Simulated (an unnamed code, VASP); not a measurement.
One calculation of NiMoIrPdW, two programs

Contents of INCAR:

```
ALGO     = Normal         # electronic algorithm
EDIFF    = 1E-6           # SCF threshold, eV
ENCUT    = 520            # plane-wave cutoff, eV
GGA      = PE             # functional
ISIF     = 2              # what is computed and relaxed
ISMEAR   = -1             # smearing method
ISPIN    = 2              # spin polarisation
LASPH    = T              # aspherical terms in the spheres
LCHARG   = F              # write CHGCAR
LMAXMIX  = 4              # l up to which the mixer works
LORBIT   = 11             # projections on sites
LREAL    = F              # projectors in reciprocal space
LWAVE    = F              # write WAVECAR
MAGMOM   = 1 1 0 0.6 0    # initial moments
NBANDS   = 40             # bands
NELM     = 150            # most SCF steps
PREC     = Accurate       # precision mode
SIGMA    = 0.05           # smearing width, eV
```

The input KPOINTS:

```
k-points
0
Gamma
  5 5 4
```

File POSCAR:

```
NiMoIrPdW
1.0
    4.0620497170      0.0000000000      0.0000000000
   -2.0310248585      3.5178406543      0.0000000000
    0.0000000000      0.0000000000      5.3057224448
Ni Mo Pd Ir W
1 1 1 1 1
Direct
    0.0000000000      0.0000000000      0.0222100000
    0.6666700000      0.3333300000      0.4599600000
    0.3333300000      0.6666700000      0.7460100000
    0.3333300000      0.6666700000      0.2564100000
    0.6666700000      0.3333300000      0.9998500000
```

Contents of input.yaml:

```yaml
crystal:
  lattice:
    - [4.062049717, 0.0, 0.0]
    - [-2.0310248585, 3.5178406543, 0.0]
    - [0.0, 0.0, 5.3057224448]
  atoms:
    - { symbol: Ni, position: [0.0, 0.0, 0.02221], spin: 1.0 }
    - { symbol: Mo, position: [0.66667, 0.33333, 0.45996], spin: 1.0 }
    - { symbol: Pd, position: [0.33333, 0.66667, 0.74601] }
    - { symbol: Ir, position: [0.33333, 0.66667, 0.25641], spin: 0.6 }
    - { symbol: W, position: [0.66667, 0.33333, 0.99985] }
kpoints:
  mp_grid: { grid: [5, 5, 4] }
scf:
  occupations: { method: fermi_dirac, width: 0.05 }
hamiltonian:
  xc: pbe
  pseudopotentials: { kind: all_electron, lapw: { basis_error: 0.003 } }
magnetization:
  spin_polarized: true
output:
  forces: true
  stress: true
  eigenvalues: true
```

Change from the starting cell: volume scaled by 0.94.

Alike in both runs: task single point; functional PBE; k mesh 5 × 5 × 4; occupations fermi-dirac, width 0.05 eV; collinear spin.

```csv
,VASP,unnamed code
version,VASP 6.6.1,unnamed code
potentials or method,"VASP PAW PBE potentials, release 64 (Ni, Mo_sv, Pd, Ir, W_sv), cutoff 520 eV","all-electron LAPW, scalar-relativistic"
```

The unnamed code gave:

| Quantity | Value |
| --- | --- |
| gap on the k mesh at the Fermi level (eV) | none |
| pressure (GPa) | 16.2 |
| traceless stress, the component that is largest in VASP (GPa) | 0.97 |
| rms of the force components (eV/Å) | 0.232 |
| net moment per atom (μB) | 0.00 |

Task: Estimate VASP's values.

Result: gap on the k mesh at the Fermi level (eV): none; pressure (GPa): 16.5; traceless stress, the component that is largest in VASP (GPa): 0.96; rms of the force components (eV/Å): 0.256; net moment per atom (μB): 0.00.

Atom by atom the forces differ by 0.024 eV/Å (rms over components). A gap of «none» marks a metal or a gap that the smearing closes. The unnamed code ran all-electron here, and VASP with PAW potentials.

Neither program's run includes spin-orbit coupling. Noted on the unnamed code's run: the k mesh is thin for a metal, which can move the energy by tens of meV per atom.

How long it took:

- unnamed code: 24 s of wall time on 8 threads of an Intel Xeon 6975P-C (Granite Rapids), started by `dft run input.yaml --threads 8 --pin off --max-ram 24576MiB --backend cpu --events-out ev --progress --plain --runs-dir out`.

Each time is that of a single run on a host shared with other jobs, which can slow it. A time includes anything else that the run computed. The unnamed code was a development build. These times show the scale of the cost.
